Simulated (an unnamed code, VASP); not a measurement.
# Cu2O: VASP beside the unnamed code

INCAR

```
PREC = Accurate ; ENCUT = 600
EDIFF = 1E-6 ; ISMEAR = 0
SIGMA = 0.05 ; LREAL = False
LASPH = True ; NELM = 200
ALGO = Normal ; ISIF = 2
LWAVE = False ; LCHARG = False
LMAXMIX = 4 ; LDAU = True
LDAUTYPE = 2 ; LDAUL = 2 -1
LDAUU = 4 0 ; LDAUJ = 0 0
LDAUPRINT = 1 ; GGA = PE
NBANDS = 37 ; GGA_COMPAT = False
```

File KPOINTS:

```
Automatic mesh
0
Gamma
  8 8 8
```

File POSCAR:

```
Cu2O
1.0
    4.1483623725      0.0000000000      0.0000000000
    0.0000000000      4.1483623725      0.0000000000
    0.0000000000      0.0000000000      4.9763755021
Cu O
4 2
Direct
    0.2500000000      0.2500000000      0.2500000000
    0.2500000000      0.7500000000      0.7500000000
    0.7500000000      0.7500000000      0.2500000000
    0.7500000000      0.2500000000      0.7500000000
    0.0000000000      0.0000000000      0.0000000000
    0.5000000000      0.5000000000      0.5000000000
```

Input for the unnamed code:

```yaml
crystal:
  lattice:
    - [4.1483623725, 0.0, 0.0]
    - [0.0, 4.1483623725, 0.0]
    - [0.0, 0.0, 4.9763755021]
  atoms:
    - { symbol: Cu, position: [0.25, 0.25, 0.25] }
    - { symbol: Cu, position: [0.25, 0.75, 0.75] }
    - { symbol: Cu, position: [0.75, 0.75, 0.25] }
    - { symbol: Cu, position: [0.75, 0.25, 0.75] }
    - { symbol: O, position: [0.0, 0.0, 0.0] }
    - { symbol: O, position: [0.5, 0.5, 0.5] }
basis:
  ecutwfc: 520.0
kpoints:
  mp_grid: { grid: [8, 8, 8] }
hamiltonian:
  xc: pbe
  pseudopotentials: { kind: paw, paw: { folder: soft_1 } }
  hubbard: { sites: [{ species: Cu, l: d, u_eff: 4.0 }] }
scf:
  occupations: { method: gaussian, width: 0.05 }
output:
  forces: true
  stress: true
  eigenvalues: true
```

Alike in both runs: task single point; functional PBE; k mesh 8 × 8 × 8; occupations gaussian, width 0.05 eV; no spin polarisation; Hubbard terms Cu d U = 4.0 eV.

|  | VASP | unnamed code |
| --- | --- | --- |
| version | VASP 6.6.1 | unnamed code |
| potentials or method | VASP PAW PBE potentials, release 64 (Cu, O) | scalar-relativistic, plane waves, PAW |
| plane-wave cutoff (eV) | 600 | 520 |
| valence electrons in the cell | 56 | 88 |

|  | VASP | unnamed code | unnamed code less VASP |
| --- | --- | --- | --- |
| gap on the k mesh at the Fermi level (eV) | 0.28 | 0.33 | +0.051 |
| least direct gap on the mesh (eV) | 0.28 | 0.33 | +0.051 |
| pressure (GPa) | -7.7 | -5.6 | +2.08 |
| traceless stress, the component that is largest in VASP (GPa) | -2.97 | -2.38 | +0.586 |

The programs project onto different local orbitals, so the same U acts differently, and such runs can settle in different states. VASP's potentials hold 56 valence electrons a cell and the unnamed code's 88, so a difference there can come from the potentials and not from the codes.

Cost of the runs:

- unnamed code: 33 s of wall time on 2 threads of an Arm Neoverse N1, started by `dft run input.yaml --threads 2 --pin off --max-ram 4096MiB --backend cpu --events-out ev --progress --plain --runs-dir out`.

Each time is that of a single run on a host shared with other jobs, which can slow it. A time includes anything else that the run computed. The unnamed code was a development build. These times show the scale of the cost.
